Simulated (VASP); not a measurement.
# In2SiS (P-4m2) in VASP: single point with PBE

Aim: the single point of In2SiS with PBE.

All numbers are computed with VASP 6.6.1; they aren't measurements. Logs are shortened: lines on timing, memory, paths and dates and some standing lists are left out, and cuts for length are marked.

## Step 1: The cell of the first run

Symmetry: P-4m2, No. 115, tetragonal system. Conventional cell: a = 4.412 Å, b = 4.412 Å, c = 5.748 Å, α = 90.00°, β = 90.00°, γ = 90.00°. In (site symmetry 2mm) has 2 Si at 2.58 Å and 2 S at 2.69 Å within 3.4 Å. Si (site symmetry -4m2) has 4 In at 2.58 Å within 3.4 Å. S (site symmetry -4m2) has 4 In at 2.69 Å within 3.5 Å.

## Step 2: Single point, PBE

INCAR

```
SYSTEM = In2SiS
PREC     = Accurate       ! precision mode
ENCUT    = 500            ! plane-wave cutoff, eV
EDIFF    = 1E-6           ! SCF threshold, eV
ISMEAR   = 0              ! smearing method
SIGMA    = 0.1            ! smearing width, eV
LREAL    = .False.        ! projectors in reciprocal space
LASPH    = .True.         ! aspherical terms in the spheres
NELM     = 120            ! most SCF steps
ALGO     = Normal         ! electronic algorithm
ISIF     = 2              ! what is computed and relaxed
LWAVE    = .False.        ! write WAVECAR
LCHARG   = .False.        ! write CHGCAR
GGA      = PE             ! functional
NBANDS   = 26             ! bands
GGA_COMPAT= .False.
```

KPOINTS

```
regular mesh
0
Gamma
  4 4 4
  0 0 0
```

POSCAR

```
In2SiS
1.0
    4.4120383950      0.0000000000      0.0000000000
    0.0000000000      4.4120383950      0.0000000000
    0.0000000000      0.0000000000      5.7480787155
In Si S
2 1 1
Direct
    0.5000000000      0.0000000000      0.7680754732
    0.0000000000      0.5000000000      0.2319245268
    0.0000000000      0.0000000000      0.0000000000
    0.5000000000      0.5000000000      0.5000000000
```

Potentials or basis: VASP PAW PBE potentials, release 64 (In_d, Si, S).

Started as:

```console
$ cat potpaw_PBE.64/In_d/POTCAR potpaw_PBE.64/Si/POTCAR potpaw_PBE.64/S/POTCAR > POTCAR
$ mpirun -np 1 vasp_std > vasp.out
```

OUTCAR:

```text
SYSTEM = In2SiS
   PREC = Accurate
   ENCUT = 500
   EDIFF = 1E-6
   ISMEAR = 0
   LREAL = .False.
   LASPH = .True.
   NELM = 120
   ISIF = 2
   GGA = PE

 ion  position               nearest neighbor table
   1  0.500  0.000  0.768-   3 2.58   3 2.58   4 2.69   4 2.69
   2  0.000  0.500  0.232-   3 2.58   3 2.58   4 2.69   4 2.69
   3  0.000  0.000  0.000-   1 2.58   2 2.58   2 2.58   1 2.58
   4  0.500  0.500  0.500-   1 2.69   2 2.69   1 2.69   2 2.69

  LATTYP: Found a simple tetragonal cell.
 ALAT       =     4.4120383950
 C/A-ratio  =     1.3028170204

  Lattice vectors:

 A1 = (   4.4120383950,   0.0000000000,   0.0000000000)
 A2 = (   0.0000000000,   4.4120383950,   0.0000000000)
 A3 = (   0.0000000000,   0.0000000000,   5.7480787155)

Analysis of symmetry for initial positions (statically):
=====================================================================
 Subroutine PRICEL returns:
 Original cell was already a primitive cell.

 Routine SETGRP: Setting up the symmetry group for a
 simple tetragonal supercell.

 Subroutine GETGRP returns: Found  8 space group operations
 (whereof  8 operations were pure point group operations)
 out of a pool of 16 trial point group operations.

The static configuration has the point symmetry D_2d.

Analysis of symmetry for dynamics (positions and initial velocities):
=====================================================================
 Subroutine PRICEL returns:
 Original cell was already a primitive cell.

 Routine SETGRP: Setting up the symmetry group for a
 simple tetragonal supercell.

 Subroutine GETGRP returns: Found  8 space group operations
 (whereof  8 operations were pure point group operations)
 out of a pool of 16 trial point group operations.

The dynamic configuration has the point symmetry D_2d.

 Subroutine INISYM returns: Found  8 space group operations
 (whereof  8 operations are pure point group operations),
 and found     1 'primitive' translations

----------------------------------------------------------------------------------------

                                     Primitive cell

  volume of cell :     111.8926

  direct lattice vectors                    reciprocal lattice vectors
     4.412038395  0.000000000  0.000000000     0.226652606  0.000000000  0.000000000
     0.000000000  4.412038395  0.000000000     0.000000000  0.226652606  0.000000000
     0.000000000  0.000000000  5.748078716     0.000000000  0.000000000  0.173971174

  length of vectors
     4.412038395  4.412038395  5.748078716     0.226652606  0.226652606  0.173971174

  position of ions in fractional coordinates (direct lattice)
     0.500000000  0.000000000  0.768075473
     0.000000000  0.500000000  0.231924527
     0.000000000  0.000000000  0.000000000
     0.500000000  0.500000000  0.500000000

  ion indices of the primitive-cell ions
   primitive index   ion index
                 1           1
                 2           2
                 3           3
                 4           4

----------------------------------------------------------------------------------------

 KPOINTS: regular mesh

Automatic generation of k-mesh.
 Grid dimensions read from file:
 generate k-points for:    4    4    4

 Generating k-lattice:

  Cartesian coordinates                     Fractional coordinates (reciprocal lattice)
     0.056663152  0.000000000  0.000000000     0.250000000  0.000000000  0.000000000
     0.000000000  0.056663152  0.000000000     0.000000000  0.250000000  0.000000000
     0.000000000  0.000000000  0.043492793     0.000000000  0.000000000  0.250000000

  Length of vectors
     0.056663152  0.056663152  0.043492793

  Shift w.r.t. Gamma in fractional coordinates (k-lattice)
     0.000000000  0.000000000  0.000000000

 Subroutine IBZKPT returns following result:
 ===========================================

 Found     18 irreducible k-points:

 Following reciprocal coordinates:
            Coordinates               Weight
  0.000000  0.000000  0.000000      1.000000
  0.250000  0.000000  0.000000      4.000000
  0.500000  0.000000  0.000000      2.000000
  0.250000  0.250000  0.000000      4.000000
  0.500000  0.250000  0.000000      4.000000
  0.500000  0.500000  0.000000      1.000000
[... 10 lines left out ...]
  0.500000  0.250000  0.500000      4.000000
  0.500000  0.500000  0.500000      1.000000
   k-points           NKPTS =     18   k-points in BZ     NKDIM =     18   number of bands    NBANDS=     26
   number of dos      NEDOS =    301   number of ions     NIONS =      4
   total plane-waves  NPLWV =  43008
   dimension x,y,z NGX =    32 NGY =   32 NGZ =   42
   dimension x,y,z NGXF=    64 NGYF=   64 NGZF=   84
   ions per type =               2   1   1
   NGX,Y,Z   is equivalent  to a cutoff of  12.06, 12.06, 12.15 a.u.
   NGXF,Y,Z  is equivalent  to a cutoff of  24.12, 24.12, 24.29 a.u.
 SYSTEM =  In2SiS
   PREC   = accura    normal or accurate (medium, high low for compatibility)
   ISTART =      0    job   : 0-new  1-cont  2-samecut
   ICHARG =      2    charge: 1-file 2-atom 10-const
   ISPIN  =      1    spin polarized calculation?
   LNONCOLLINEAR =      F non collinear calculations
   LSORBIT =      F    spin-orbit coupling
   LASPH  =      T    aspherical Exc in radial PAW
   ENCUT  =  500.0 eV  36.75 Ry    6.06 a.u.   8.04  8.04 10.48*2*pi/ulx,y,z
   NELM   =    120;   NELMIN=  2; NELMDL= -5     # of ELM steps
   EDIFF  = 0.1E-05   stopping-criterion for ELM
   LREAL  =      F    real-space projection
   EDIFFG = 0.1E-04   stopping-criterion for IOM
   NSW    =      0    number of steps for IOM
   IBRION =     -1    ionic relax: 0-MD 1-quasi-New 2-CG
   NFREE  =      0    steps in history (QN), initial steepest desc. (CG)
   ISIF   =      2    stress and relaxation
   ISYM   =      2    0-nonsym 1-usesym 2-fastsym
   POTIM  = 0.5000    time-step for ionic-motion
   TEBEG  =    0.0;   TEEND  =   0.0 temperature during run
   PSTRESS=    0.0 pullay stress
   NELECT =      36.0000    total number of electrons
   NUPDOWN=      -1.0000    fix difference up-down
   EMIN   =  10.00;   EMAX   =-10.00  energy-range for DOS
   EFERMI =   0.00;   METHOD = LEGACY
   ISMEAR =     0;   SIGMA  =   0.10  broadening in eV -4-tet -1-fermi 0-gaus
   EFERMI_NEDOS =   21; number of points for ismear=-14 and -15
   IALGO  =     38    algorithm
   IMIX   =      4    mixing-type and parameters
     AMIX     =   0.40;   BMIX     =  1.00
     AMIX_MAG =   1.60;   BMIX_MAG =  1.00
  volume/ion in A,a.u.               =      27.97       188.77
  Fermi-wavevector in a.u.,A,eV,Ry     =   1.121782  2.119861 17.121510  1.258395
  Thomas-Fermi vector in A             =   2.258438
   LORBIT       =      0    0 simple, 1 ext, 2 COOP (PROOUT), +10 PAW based schemes
   GGA     = PE    functional components
   LHFCALC =     F    Hartree Fock is set to
   AEXX    =    0.0000 exact exchange contribution
   IVDW    =     0    specifies the selected vdW correction
   LEPSILON=     F    determine dielectric tensor
   LRPA    =     F    only Hartree local field effects (RPA)
 non-spin polarized calculation
 Gauss-broadening in eV      SIGMA  =   0.10
  energy-cutoff  :      500.00
  volume of cell :      111.89
 maximum number of plane-waves:      2860
   NGX = 17   NGY = 17   NGZ = 21

 number of electron      35.9999986 magnetization

 Free energy of the ion-electron system (eV)
  ---------------------------------------------------
  ext. energy  EPLUGINS =         0.00000000
  ---------------------------------------------------
  free energy    TOTEN  =       -15.12985152 eV

  energy without entropy =      -15.12697690  energy(sigma->0) =      -15.12841421

 E-fermi :   4.4375     XC(G=0):  -8.7916

 val. band max:        4.4236503048   @ k =   0.0000   0.0000   0.0000
 cond. band min:       4.7674971843   @ k =   0.5000   0.0000   0.5000
 fundamental gap:      0.3438468796
 Fermi energy:         4.4374856475

 k-point     1 :       0.0000    0.0000    0.0000
  band No.  band energies     occupation
      1     -10.0781      2.00000
      2      -9.9150      2.00000
      3      -9.9150      2.00000
      4      -9.8898      2.00000
      5      -9.8244      2.00000
      6      -9.8244      2.00000
[... 18 lines left out ...]
     25      12.1645      0.00000
     26      12.9040      0.00000

 k-point     2 :       0.2500    0.0000    0.0000
  band No.  band energies     occupation
      1     -10.0969      2.00000
      2      -9.9189      2.00000
      3      -9.9056      2.00000
      4      -9.8817      2.00000
      5      -9.8391      2.00000
      6      -9.8349      2.00000
[... 18 lines left out ...]
     25      11.3889      0.00000
     26      11.5277      0.00000

 k-point     3 :       0.5000    0.0000    0.0000
  band No.  band energies     occupation
      1     -10.1227      2.00000
      2      -9.9086      2.00000
      3      -9.8924      2.00000
      4      -9.8859      2.00000
      5      -9.8490      2.00000
      6      -9.8390      2.00000
[... 18 lines left out ...]
     25      10.4131      0.00000
     26      10.6848      0.00000

 k-point     4 :       0.2500    0.2500    0.0000
  band No.  band energies     occupation
      1     -10.1348      2.00000
      2      -9.9265      2.00000
      3      -9.8812      2.00000
      4      -9.8685      2.00000
      5      -9.8610      2.00000
      6      -9.8157      2.00000
[... 18 lines left out ...]
     25      10.3146      0.00000
     26      10.5698      0.00000

 k-point     5 :       0.5000    0.2500    0.0000
  band No.  band energies     occupation
      1     -10.1702      2.00000
      2      -9.9315      2.00000
      3      -9.8687      2.00000
      4      -9.8658      2.00000
      5      -9.8498      2.00000
      6      -9.8137      2.00000
[... 18 lines left out ...]
     25      11.1727      0.00000
     26      11.4489      0.00000

 k-point     6 :       0.5000    0.5000    0.0000
  band No.  band energies     occupation
      1     -10.2098      2.00000
      2      -9.9503      2.00000
      3      -9.8529      2.00000
      4      -9.8493      2.00000
      5      -9.8493      2.00000
      6      -9.7983      2.00000
[... 253 lines left out ...]
 k-point    15 :       0.5000    0.0000    0.5000
  band No.  band energies     occupation
      1     -10.1339      2.00000
      2      -9.9115      2.00000
      3      -9.9013      2.00000
      4      -9.8870      2.00000
      5      -9.8582      2.00000
      6      -9.8333      2.00000
[... 18 lines left out ...]
     25      11.2376      0.00000
     26      11.3122      0.00000

 k-point    16 :       0.2500    0.2500    0.5000
  band No.  band energies     occupation
      1     -10.1261      2.00000
      2      -9.9145      2.00000
      3      -9.8995      2.00000
      4      -9.8703      2.00000
      5      -9.8611      2.00000
      6      -9.8341      2.00000
[... 18 lines left out ...]
     25      10.1795      0.00000
     26      10.4264      0.00000

 k-point    17 :       0.5000    0.2500    0.5000
  band No.  band energies     occupation
      1     -10.1601      2.00000
      2      -9.9206      2.00000
      3      -9.8999      2.00000
      4      -9.8657      2.00000
      5      -9.8511      2.00000
      6      -9.8279      2.00000
[... 18 lines left out ...]
     25      10.9039      0.00000
     26      11.8478      0.00000

 k-point    18 :       0.5000    0.5000    0.5000
  band No.  band energies     occupation
      1     -10.1864      2.00000
      2      -9.9302      2.00000
      3      -9.8974      2.00000
      4      -9.8455      2.00000
      5      -9.8455      2.00000
      6      -9.8226      2.00000
[... 18 lines left out ...]
     25      10.9425      0.00000
     26      11.2554      0.00000

------------------------ aborting loop because EDIFF is reached ----------------------------------------

  FORCE on cell =-STRESS in cart. coord.  units (eV):
  Direction    XX          YY          ZZ          XY          YZ          ZX
  --------------------------------------------------------------------------------------
  -------------------------------------------------------------------------------------
  Total        0.1749831      0.1749831     -0.0441316      0.0000000      0.0000000     -0.0000000
  in kB        2.5055632      2.5055632     -0.6319157      0.0000000      0.0000000     -0.0000000
  external PRESSURE =       1.4597369 kB  Pullay stress =       0.0000000 kB

 VOLUME and BASIS-vectors are now :
 -----------------------------------------------------------------------------
  energy-cutoff  :      500.00
  volume of cell :      111.89
      direct lattice vectors                 reciprocal lattice vectors
     4.412038395  0.000000000  0.000000000     0.226652606  0.000000000  0.000000000
     0.000000000  4.412038395  0.000000000     0.000000000  0.226652606  0.000000000
     0.000000000  0.000000000  5.748078716     0.000000000  0.000000000  0.173971174

 POSITION                                       TOTAL-FORCE (eV/Angst)
 -----------------------------------------------------------------------------------
      2.20602      0.00000      4.41496         0.000000      0.000000      0.041685
      0.00000      2.20602      1.33312        -0.000000      0.000000     -0.041685
      0.00000      0.00000      0.00000        -0.000000      0.000000      0.000000
      2.20602      2.20602      2.87404        -0.000000     -0.000000      0.000000
 -----------------------------------------------------------------------------------
    total drift:                                0.000000      0.000000     -0.000000

  FREE ENERGIE OF THE ION-ELECTRON SYSTEM (eV)
  ---------------------------------------------------
  free  energy   TOTEN  =       -15.1298515231 eV

  energy  without entropy=      -15.1269769002  energy(sigma->0) =      -15.12841421
```

It took 30 s on 1 thread of Intel Xeon 8481C, shared host; peak memory 0.22 GiB.

Results:

| Property | Result |
| --- | --- |
| Free energy | -15.1299 eV |
| Pressure | 0.1 GPa |
| Largest force | 0.042 eV/Å |
| Band gap on the k mesh | 0.04 eV |

Forces on the atoms (eV/Å):
```
In   0.000  0.000  0.042
In   0.000  0.000 -0.042
Si   0.000  0.000  0.000
S    0.000  0.000  0.000
```

Stress tensor (GPa, compression positive):
```
 0.25  0.00  0.00
 0.00  0.25  0.00
 0.00  0.00 -0.06
```

Levels at points of the mesh, in eV from the valence-band top:
```
           k point  band 16  band 17  band 18  band 19  band 20  band 21
(0.00, 0.00, 0.00)    -0.66     0.00     0.00     0.04     1.92     2.08
(0.50, 0.00, 0.00)    -2.67    -2.01    -0.21     1.83     2.94     3.81
(0.50, 0.50, 0.00)    -2.26    -2.26    -1.02     0.99     2.19     2.19
(0.00, 0.00, 0.50)    -2.82    -0.64    -0.64     1.56     1.88     2.99
(0.50, 0.00, 0.50)    -1.69    -0.61    -0.11     0.38     2.07     3.88
(0.50, 0.50, 0.50)    -2.91    -2.91    -1.82     3.05     3.57     3.57
```

Caveat: semilocal functionals underestimate gaps, and a narrow one can read as zero; spin-orbit coupling is left out, which moves the levels of the heavy elements. A k mesh can miss the band edges.

The gap in the log of VASP goes by the Fermi energy; the results here count the filled bands.